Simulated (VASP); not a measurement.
# PbF2 (Fm-3m) in VASP: single point with LDA

Aim: the single point of PbF2 with LDA.

All numbers are computed with VASP 6.6.1; they aren't measurements. Logs are shortened: lines on timing, memory, paths and dates and some standing lists are left out, and cuts for length are marked.

## (1) The cell of the first run

It takes space group Fm-3m (No. 225, cubic). The conventional cell has a = 5.940 Å, b = 5.940 Å, c = 5.940 Å, α = 90.00°, β = 90.00°, γ = 90.00°. Pb (site symmetry m-3m) has 8 F at 2.57 Å within 3.4 Å. F (site symmetry -43m) has 4 Pb at 2.57 Å and 6 F at 2.97 Å within 3.4 Å.

## (2) Single point, LDA (17.47 Å³/atom)

Contents of INCAR:

```
PREC = Accurate
ENCUT = 600
EDIFF = 1E-6
ISMEAR = 0
SIGMA = 0.01
LREAL = F
LASPH = T
NELM = 120
ALGO = Normal
ISIF = 2
LWAVE = F
LCHARG = F
NBANDS = 21
GGA_COMPAT = F
```

Contents of KPOINTS:

```
regular mesh
0
Gamma
  8 8 8
```

Contents of POSCAR:

```
PbF2
1.0
    0.0000000000      2.9700000000      2.9700000000
    2.9700000000      0.0000000000      2.9700000000
    2.9700000000      2.9700000000      0.0000000000
Pb F
1 2
Direct
    0.0000000000      0.0000000000      0.0000000000
    0.2500000000      0.2500000000      0.2500000000
    0.7500000000      0.7500000000      0.7500000000
```

Potentials or basis: VASP PAW LDA potentials, release 64 (Pb_d, F).

Started as:

```
$ cat potpaw_LDA.64/Pb_d/POTCAR potpaw_LDA.64/F/POTCAR > POTCAR
$ mpirun -np 1 vasp_std > vasp.out
```

OUTCAR:

```text
PREC = Accurate
   ENCUT = 600
   EDIFF = 1E-6
   ISMEAR = 0
   LREAL = F
   LASPH = T
   NELM = 120
   ISIF = 2

 ion  position               nearest neighbor table
   1  0.000  0.000  0.000-   3 2.57   3 2.57   3 2.57   2 2.57   2 2.57   2 2.57   3 2.57   2 2.57

   2  0.250  0.250  0.250-   1 2.57   1 2.57   1 2.57   1 2.57
   3  0.750  0.750  0.750-   1 2.57   1 2.57   1 2.57   1 2.57

  LATTYP: Found a face centered cubic cell.
 ALAT       =     5.9400000000

  Lattice vectors:

 A1 = (   0.0000000000,   2.9700000000,   2.9700000000)
 A2 = (   2.9700000000,   0.0000000000,   2.9700000000)
 A3 = (   2.9700000000,   2.9700000000,   0.0000000000)

Analysis of symmetry for initial positions (statically):
=====================================================================
 Subroutine PRICEL returns:
 Original cell was already a primitive cell.

 Routine SETGRP: Setting up the symmetry group for a
 face centered cubic supercell.

 Subroutine GETGRP returns: Found 48 space group operations
 (whereof 48 operations were pure point group operations)
 out of a pool of 48 trial point group operations.

The static configuration has the point symmetry O_h .

Analysis of symmetry for dynamics (positions and initial velocities):
=====================================================================
 Subroutine PRICEL returns:
 Original cell was already a primitive cell.

 Routine SETGRP: Setting up the symmetry group for a
 face centered cubic supercell.

 Subroutine GETGRP returns: Found 48 space group operations
 (whereof 48 operations were pure point group operations)
 out of a pool of 48 trial point group operations.

The dynamic configuration has the point symmetry O_h .

 Subroutine INISYM returns: Found 48 space group operations
 (whereof 48 operations are pure point group operations),
 and found     1 'primitive' translations

----------------------------------------------------------------------------------------

                                     Primitive cell

  volume of cell :      52.3961

  direct lattice vectors                    reciprocal lattice vectors
     0.000000000  2.970000000  2.970000000    -0.168350168  0.168350168  0.168350168
     2.970000000  0.000000000  2.970000000     0.168350168 -0.168350168  0.168350168
     2.970000000  2.970000000  0.000000000     0.168350168  0.168350168 -0.168350168

  length of vectors
[... 83 lines left out ...]
   NELM   =    120;   NELMIN=  2; NELMDL= -5     # of ELM steps
   EDIFF  = 0.1E-05   stopping-criterion for ELM
   LREAL  =      F    real-space projection
   EDIFFG = 0.1E-04   stopping-criterion for IOM
   NSW    =      0    number of steps for IOM
   IBRION =     -1    ionic relax: 0-MD 1-quasi-New 2-CG
   NFREE  =      0    steps in history (QN), initial steepest desc. (CG)
   ISIF   =      2    stress and relaxation
   ISYM   =      2    0-nonsym 1-usesym 2-fastsym
   POTIM  = 0.5000    time-step for ionic-motion
   TEBEG  =    0.0;   TEEND  =   0.0 temperature during run
   PSTRESS=    0.0 pullay stress
   NELECT =      28.0000    total number of electrons
   NUPDOWN=      -1.0000    fix difference up-down
   EMIN   =  10.00;   EMAX   =-10.00  energy-range for DOS
   EFERMI =   0.00;   METHOD = LEGACY
   ISMEAR =     0;   SIGMA  =   0.01  broadening in eV -4-tet -1-fermi 0-gaus
   EFERMI_NEDOS =   21; number of points for ismear=-14 and -15
   IALGO  =     38    algorithm
   IMIX   =      4    mixing-type and parameters
     AMIX     =   0.40;   BMIX     =  1.00
     AMIX_MAG =   1.60;   BMIX_MAG =  1.00
  volume/ion in A,a.u.               =      17.47       117.86
  Fermi-wavevector in a.u.,A,eV,Ry     =   1.328498  2.510498 24.013034  1.764908
  Thomas-Fermi vector in A             =   2.457731
   LORBIT       =      0    0 simple, 1 ext, 2 COOP (PROOUT), +10 PAW based schemes
   GGA     = CA    functional components
   LHFCALC =     F    Hartree Fock is set to
   AEXX    =    0.0000 exact exchange contribution
   IVDW    =     0    specifies the selected vdW correction
   LEPSILON=     F    determine dielectric tensor
   LRPA    =     F    only Hartree local field effects (RPA)
 non-spin polarized calculation
 Gauss-broadening in eV      SIGMA  =   0.01
  energy-cutoff  :      600.00
  volume of cell :       52.40
 maximum number of plane-waves:      1807
 NGX is ok and might be reduce to    36

 number of electron      28.0000006 magnetization

 Free energy of the ion-electron system (eV)
  ---------------------------------------------------
  ext. energy  EPLUGINS =         0.00000000
  ---------------------------------------------------
  free energy    TOTEN  =       -15.90965178 eV

  energy without entropy =      -15.90965178  energy(sigma->0) =      -15.90965178

 E-fermi :   1.5109     XC(G=0): -10.0329

 val. band max:        1.4240159057   @ k =  -0.2500   0.5000   0.2500
 cond. band min:       5.6470641327   @ k =   0.5000   0.5000   0.0000
 fundamental gap:      4.2230482270
 Fermi energy:         1.5108598583

 k-point     1 :       0.0000    0.0000    0.0000
  band No.  band energies     occupation
      1     -19.2300      2.00000
      2     -18.5710      2.00000
      3     -12.9040      2.00000
      4     -12.9040      2.00000
      5     -12.9040      2.00000
      6     -12.8342      2.00000
[... 565 lines left out ...]
     20      17.2132      0.00000
     21      17.6186      0.00000

 [... further k-points ...]

------------------------ aborting loop because EDIFF is reached ----------------------------------------

  FORCE on cell =-STRESS in cart. coord.  units (eV):
  Direction    XX          YY          ZZ          XY          YZ          ZX
  --------------------------------------------------------------------------------------
  -------------------------------------------------------------------------------------
  Total       -1.6356211     -1.6356211     -1.6356211      0.0000000      0.0000000     -0.0000000
  in kB      -50.0142722    -50.0142722    -50.0142722      0.0000000      0.0000000     -0.0000000
  external PRESSURE =     -50.0142722 kB  Pullay stress =       0.0000000 kB

 VOLUME and BASIS-vectors are now :
 -----------------------------------------------------------------------------
  energy-cutoff  :      600.00
  volume of cell :       52.40
      direct lattice vectors                 reciprocal lattice vectors
     0.000000000  2.970000000  2.970000000    -0.168350168  0.168350168  0.168350168
     2.970000000  0.000000000  2.970000000     0.168350168 -0.168350168  0.168350168
     2.970000000  2.970000000  0.000000000     0.168350168  0.168350168 -0.168350168

 POSITION                                       TOTAL-FORCE (eV/Angst)
 -----------------------------------------------------------------------------------
      0.00000      0.00000      0.00000        -0.000000      0.000000     -0.000000
      1.48500      1.48500      1.48500         0.000000      0.000000      0.000000
      4.45500      4.45500      4.45500        -0.000000     -0.000000     -0.000000
 -----------------------------------------------------------------------------------
    total drift:                                0.000000      0.000000      0.000000

  FREE ENERGIE OF THE ION-ELECTRON SYSTEM (eV)
  ---------------------------------------------------
  free  energy   TOTEN  =       -15.9096517839 eV

  energy  without entropy=      -15.9096517839  energy(sigma->0) =      -15.90965178
```

OSZICAR:

```text
N       E                     dE             d eps       ncg     rms          rms(c)
DAV:   1     0.325306910547E+03    0.32531E+03   -0.15874E+04  1218   0.170E+03
DAV:   2     0.146271348019E+02   -0.31068E+03   -0.29097E+03  1276   0.454E+02
DAV:   3    -0.167320990181E+02   -0.31359E+02   -0.30888E+02  1433   0.151E+02
DAV:   4    -0.177064731415E+02   -0.97437E+00   -0.97367E+00  1401   0.273E+01
DAV:   5    -0.177373505945E+02   -0.30877E-01   -0.30873E-01  1574   0.521E+00    0.751E+00
DAV:   6    -0.159866674296E+02    0.17507E+01   -0.81622E+00  1696   0.226E+01    0.272E+00
DAV:   7    -0.159444543793E+02    0.42213E-01   -0.43739E-01  1283   0.411E+00    0.148E+00
DAV:   8    -0.159124499605E+02    0.32004E-01   -0.11008E-01  1456   0.333E+00    0.513E-01
DAV:   9    -0.159093838212E+02    0.30661E-02   -0.17530E-02  1552   0.959E-01    0.932E-02
DAV:  10    -0.159096936165E+02   -0.30980E-03   -0.84295E-04  1346   0.322E-01    0.356E-02
DAV:  11    -0.159096520606E+02    0.41556E-04   -0.89288E-05  1465   0.941E-02    0.127E-02
DAV:  12    -0.159096522771E+02   -0.21645E-06   -0.38633E-05  1558   0.640E-02    0.680E-03
DAV:  13    -0.159096517839E+02    0.49315E-06   -0.58400E-06  1433   0.249E-02
   1 F= -.15909652E+02 E0= -.15909652E+02  d E =-.116512E-36
```

stdout:

```text
POSCAR found type information on POSCAR PbF
 POSCAR found :  2 types and       3 ions
 scaLAPACK will be used
 LDA part: xc-table for (Slater(with rela. corr.)+CA(PZ))
 , standard interpolation
 POSCAR, INCAR and KPOINTS ok, starting setup
 FFT: planning ... GRIDC
 FFT: planning ... GRID_SOFT
 FFT: planning ... GRID
 WAVECAR not read
 entering main loop
```

Run time: 25 s. Hardware: 1 thread of Intel Xeon 8481C, shared host; peak memory 0.19 GiB.

Results:

```yaml
Free_energy: -15.9097 eV
Pressure: -5.0 GPa
Band_gap_on_the_k_mesh: 4.22 eV (least direct gap 4.38 eV)
```

Caveat: the cell stands under tension; spin-orbit coupling is left out, which moves the levels of the heavy elements.
